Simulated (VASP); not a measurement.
# BeSeO4 (P1) in VASP: single point with PBE

Aim: the single point of BeSeO4 with PBE.

Everything below comes from runs of VASP 6.6.1. Logs are shortened: lines on timing, memory, paths and dates and some standing lists are left out, and cuts for length are marked.

### 1 The cell of the first run

The typed cell holds 12 atoms: a = 4.851 Å, b = 4.853 Å, c = 8.127 Å, α = 91.64°, β = 91.37°, γ = 118.95°.

### 2 Single point, PBE

Contents of INCAR:

```
PREC = Accurate ; ENCUT = 520
EDIFF = 1E-7 ; ISMEAR = 0
SIGMA = 0.02 ; LREAL = False
LASPH = True ; NELM = 80
ALGO = Normal ; ISIF = 2
LWAVE = False ; LCHARG = False
GGA = PE ; NBANDS = 44
LUSENCCL = False
```

Contents of KPOINTS:

```
Automatic mesh
0
Gamma
  6 6 4
```

Contents of POSCAR:

```
BeSeO4
1.0
    4.8514348834     -0.0000404423     -0.0000848227
   -2.3490124796      4.2469848408     -0.0009400466
   -0.1938880053     -0.3714869213      8.1157921309
Be Se O
2 2 8
Direct
    0.6291807230      0.2947336067      0.0776172564
    0.3717515268      0.7116926307      0.5788238499
    0.7042242394      0.3726733965      0.4531652900
    0.2917161299      0.6241754522      0.9503706564
    0.7423169573      0.2599263630      0.2642019297
    0.3196603667      0.9715861632      0.0018070601
    0.5235005813      0.5667090992      0.0829050057
    0.9148773312      0.3526301409      0.9544950694
    0.0354468216      0.6883039628      0.5230704912
    0.4220386367      0.4733566316      0.4498010416
    0.6384386687      0.0852865791      0.5787537225
    0.4068480171      0.5989259742      0.7627526273
```

Potentials or basis: VASP PAW PBE potentials, release 64 (Be, Se, O).

Command:

```
cat potpaw_PBE.64/Be/POTCAR potpaw_PBE.64/Se/POTCAR potpaw_PBE.64/O/POTCAR > POTCAR
mpirun -np 1 vasp_std > vasp.out
```

OUTCAR:

```text
PREC = Accurate
   ENCUT = 520
   EDIFF = 1E-7
   ISMEAR = 0
   LREAL = False
   LASPH = True
   NELM = 80
   ISIF = 2
   GGA = PE

 ion  position               nearest neighbor table
   1  0.629  0.295  0.078-   7 1.63   5 1.64   8 1.65   6 1.65
   2  0.372  0.712  0.579-   9 1.63  12 1.64  11 1.64  10 1.65
   3  0.704  0.373  0.453-   5 1.66  11 1.66  10 1.66   9 1.67
   4  0.292  0.624  0.950-  12 1.66   8 1.66   7 1.66   6 1.66
   5  0.742  0.260  0.264-   1 1.64   3 1.66
   6  0.320  0.972  0.002-   1 1.65   4 1.66
   7  0.524  0.567  0.083-   1 1.63   4 1.66
   8  0.915  0.353  0.954-   1 1.65   4 1.66
   9  0.035  0.688  0.523-   2 1.63   3 1.67
  10  0.422  0.473  0.450-   2 1.65   3 1.66
  11  0.638  0.085  0.579-   2 1.64   3 1.66
  12  0.407  0.599  0.763-   2 1.64   4 1.66

  LATTYP: Found a triclinic cell.
 ALAT       =     4.8533226506
 B/A-ratio  =     2.3655648074
 C/A-ratio  =     0.9996110363
 COS(alpha) =     0.0035439585
 COS(beta)  =     0.4840081807
 COS(gamma) =     0.6206600966

  Lattice vectors:

 A1 = (   2.3490124796,  -4.2469848408,   0.0009400466)
 A2 = (   0.0404780811,  -8.1224423180,  -8.1138272150)
 A3 = (   4.8514348834,  -0.0000404423,  -0.0000848227)

Analysis of symmetry for initial positions (statically):
=====================================================================
 Subroutine PRICEL returns:
 Original cell was already a primitive cell.

 Routine SETGRP: Setting up the symmetry group for a
 triclinic supercell.

 Subroutine GETGRP returns: Found  1 space group operations
 (whereof  1 operations were pure point group operations)
 out of a pool of  2 trial point group operations.

The static configuration has the point symmetry C_1 .

Analysis of symmetry for dynamics (positions and initial velocities):
=====================================================================
 Subroutine PRICEL returns:
 Original cell was already a primitive cell.

 Routine SETGRP: Setting up the symmetry group for a
 triclinic supercell.

 Subroutine GETGRP returns: Found  1 space group operations
 (whereof  1 operations were pure point group operations)
 out of a pool of  2 trial point group operations.

The dynamic configuration has the point symmetry C_1 .

[... 119 lines left out ...]
   LREAL  =      F    real-space projection
   EDIFFG = 0.1E-05   stopping-criterion for IOM
   NSW    =      0    number of steps for IOM
   IBRION =     -1    ionic relax: 0-MD 1-quasi-New 2-CG
   NFREE  =      0    steps in history (QN), initial steepest desc. (CG)
   ISIF   =      2    stress and relaxation
   ISYM   =      2    0-nonsym 1-usesym 2-fastsym
   POTIM  = 0.5000    time-step for ionic-motion
   TEBEG  =    0.0;   TEEND  =   0.0 temperature during run
   PSTRESS=    0.0 pullay stress
   NELECT =      64.0000    total number of electrons
   NUPDOWN=      -1.0000    fix difference up-down
   EMIN   =  10.00;   EMAX   =-10.00  energy-range for DOS
   EFERMI =   0.00;   METHOD = LEGACY
   ISMEAR =     0;   SIGMA  =   0.02  broadening in eV -4-tet -1-fermi 0-gaus
   EFERMI_NEDOS =   21; number of points for ismear=-14 and -15
   IALGO  =     38    algorithm
   IMIX   =      4    mixing-type and parameters
     AMIX     =   0.40;   BMIX     =  1.00
     AMIX_MAG =   1.60;   BMIX_MAG =  1.00
  volume/ion in A,a.u.               =      13.93        94.04
  Fermi-wavevector in a.u.,A,eV,Ry     =   1.188620  2.246167 19.222558  1.412818
  Thomas-Fermi vector in A             =   2.324746
   LORBIT       =      0    0 simple, 1 ext, 2 COOP (PROOUT), +10 PAW based schemes
   GGA     = PE    functional components
   LHFCALC =     F    Hartree Fock is set to
   AEXX    =    0.0000 exact exchange contribution
   IVDW    =     0    specifies the selected vdW correction
   LEPSILON=     F    determine dielectric tensor
   LRPA    =     F    only Hartree local field effects (RPA)
 non-spin polarized calculation
 Gauss-broadening in eV      SIGMA  =   0.02
  energy-cutoff  :      520.00
  volume of cell :      167.21
 maximum number of plane-waves:      4528
   NGX = 19   NGY = 19   NGZ = 31

 number of electron      64.0000007 magnetization

 Free energy of the ion-electron system (eV)
  ---------------------------------------------------
  ext. energy  EPLUGINS =         0.00000000
  ---------------------------------------------------
  free energy    TOTEN  =       -69.73668075 eV

  energy without entropy =      -69.73668075  energy(sigma->0) =      -69.73668075

 E-fermi :  -0.8405     XC(G=0):  -8.5035

 val. band max:       -0.9648211142   @ k =   0.5000   0.5000   0.0000
 cond. band min:       2.9465043746   @ k =   0.0000   0.0000   0.0000
 fundamental gap:      3.9113254888
 Fermi energy:        -0.8405434093

 k-point     1 :       0.0000    0.0000    0.0000
  band No.  band energies     occupation
      1     -21.9777      2.00000
      2     -21.8114      2.00000
      3     -18.7411      2.00000
      4     -18.4645      2.00000
      5     -18.4297      2.00000
      6     -18.4060      2.00000
[... 1117 lines left out ...]
     43      10.1958      0.00000
     44      10.7215      0.00000

 [... further k-points ...]
[... 5 lines left out ...]
  --------------------------------------------------------------------------------------
  -------------------------------------------------------------------------------------
  Total        1.0483644      1.0271168      1.0329214     -0.0285645      0.0295810      0.0074285
  in kB       10.0449501      9.8413655      9.8969827     -0.2736921      0.2834317      0.0711770
  external PRESSURE =       9.9277661 kB  Pullay stress =       0.0000000 kB

 VOLUME and BASIS-vectors are now :
 -----------------------------------------------------------------------------
  energy-cutoff  :      520.00
  volume of cell :      167.21
      direct lattice vectors                 reciprocal lattice vectors
     4.851434883 -0.000040442 -0.000084823     0.206125712  0.114010627  0.010143035
    -2.349012480  4.246984841 -0.000940047     0.000002151  0.235464741  0.010778059
    -0.193888005 -0.371486921  8.115792131     0.000002155  0.000028465  0.123217916

 POSITION                                       TOTAL-FORCE (eV/Angst)
 -----------------------------------------------------------------------------------
      2.34505      1.22287      0.62960         0.006772     -0.004542     -0.001509
      0.01953      2.80751      4.69691         0.001974      0.002929      0.006016
      2.45322      1.41436      3.67739         0.002783     -0.013980     -0.001676
     -0.23522      2.29780      7.71240         0.000198     -0.002138     -0.004738
      2.93951      1.00573      2.14390         0.067339     -0.056048     -0.237839
     -0.73181      4.12563      0.01373        -0.101134      0.225220      0.066300
      1.19245      2.37599      0.67226         0.189909     -0.046618      0.159991
      3.42507      1.14300      7.74607        -0.187094     -0.169935      0.016890
     -1.54628      2.72890      4.24448         0.133192      0.195747      0.088110
      0.84836      1.84323      3.65001        -0.250662      0.070915     -0.002779
      2.78479      0.14719      4.69691         0.045430     -0.195390      0.148625
      0.41902      2.26026      6.18974         0.091294     -0.006159     -0.237391
 -----------------------------------------------------------------------------------
    total drift:                               -0.000225     -0.000616      0.000094

  FREE ENERGIE OF THE ION-ELECTRON SYSTEM (eV)
  ---------------------------------------------------
  free  energy   TOTEN  =       -69.7366807532 eV

  energy  without entropy=      -69.7366807532  energy(sigma->0) =      -69.73668075
```

Wall time 6 min (1 × NVIDIA H100 80GB with 1 thread of AMD EPYC 7R13 (Zen 3), shared host); peak memory 1.6 GiB.

What came out:

```
Free energy            : -69.7367 eV
Pressure               : 1.0 GPa
Largest force          : 0.261 eV/Å
Band gap on the k mesh : 3.91 eV (least direct gap 4.01 eV)
```

Forces in eV/Å, atoms in the order of the input:
```
Be   0.007 -0.005 -0.002
Be   0.002  0.003  0.006
Se   0.003 -0.014 -0.002
Se   0.000 -0.002 -0.005
O    0.067 -0.056 -0.238
O   -0.101  0.225  0.066
O    0.190 -0.047  0.160
O   -0.187 -0.170  0.017
O    0.133  0.196  0.088
O   -0.251  0.071 -0.003
O    0.045 -0.195  0.149
O    0.091 -0.006 -0.237
```
